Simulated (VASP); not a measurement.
Write the native input for VASP 6.6.1 that does the following.

```
Task                   : relaxation of cell and atoms
Functional             : LDA
Potentials or basis    : VASP PAW LDA potentials, release 64 (K_sv, Cd, F)
Cutoff                 : 600 eV
k mesh                 : 4 × 4 × 4
Occupations            : gaussian, width 0.01 eV
Spin                   : no spin polarisation
Dipole correction      : no
Further INCAR settings : ALGO = Normal; EDIFF = 1e-07; IBRION = 2; EDIFFG = -0.03; NSW = 80; ISIF = 3
```

The structure of KCdF3 lies in POSCAR:

```
KCdF3
1.0
    4.3820890000      0.0000000000      0.0000000000
    0.0000000000      4.3820890000      0.0000000000
    0.0000000000      0.0000000000      4.3820890000
K Cd F
1 1 3
Direct
    0.0000000000      0.0000000000      0.0000000000
    0.5000000000      0.5000000000      0.5000000000
    0.0000000000      0.5000000000      0.5000000000
    0.5000000000      0.0000000000      0.5000000000
    0.5000000000      0.5000000000      0.0000000000
```

These files were run (other wordings do the same):

INCAR

```
SYSTEM = KCdF3
  PREC = Accurate
  ENCUT = 600
  EDIFF = 1E-7
  ISMEAR = 0
  SIGMA = 0.01
  LREAL = .False.
  LASPH = .True.
  NELM = 120
  ALGO = Normal
  ISIF = 3
  LWAVE = .False.
  LCHARG = .False.
  GGA = CA
  IBRION = 2
  NSW = 80
  EDIFFG = -0.03
  GGA_COMPAT = .False.
  NELMIN = 4
```

KPOINTS

```
Automatic mesh
0
Gamma
  4 4 4
  0 0 0
```

Potentials or basis: VASP PAW LDA potentials, release 64 (K_sv, Cd, F).

Command:

```sh
$ cat potpaw_LDA.64/K_sv/POTCAR potpaw_LDA.64/Cd/POTCAR potpaw_LDA.64/F/POTCAR > POTCAR
$ mpirun -np 1 vasp_std > vasp.out
```

Results of the run:

| Property | Result |
| --- | --- |
| Relaxed volume | 16.08 Å³/atom |
| Relaxed cell | a = 4.316 Å, b = 4.316 Å, c = 4.316 Å, α = 90.00°, β = 90.00°, γ = 90.00° |
| Space group after relaxing (to 0.1 Å) | Pm-3m (No. 221) |
| Energy gained by relaxing | 7.2 meV/atom |
| Ionic steps | 2 |
| Pressure after relaxing | 0.1 GPa |
| Band gap on the k mesh | 2.81 eV (least direct gap 4.89 eV) |

Wall time 35 s on 1 thread of Intel Xeon 8481C, with other jobs on the host, peak memory 0.19 GiB.
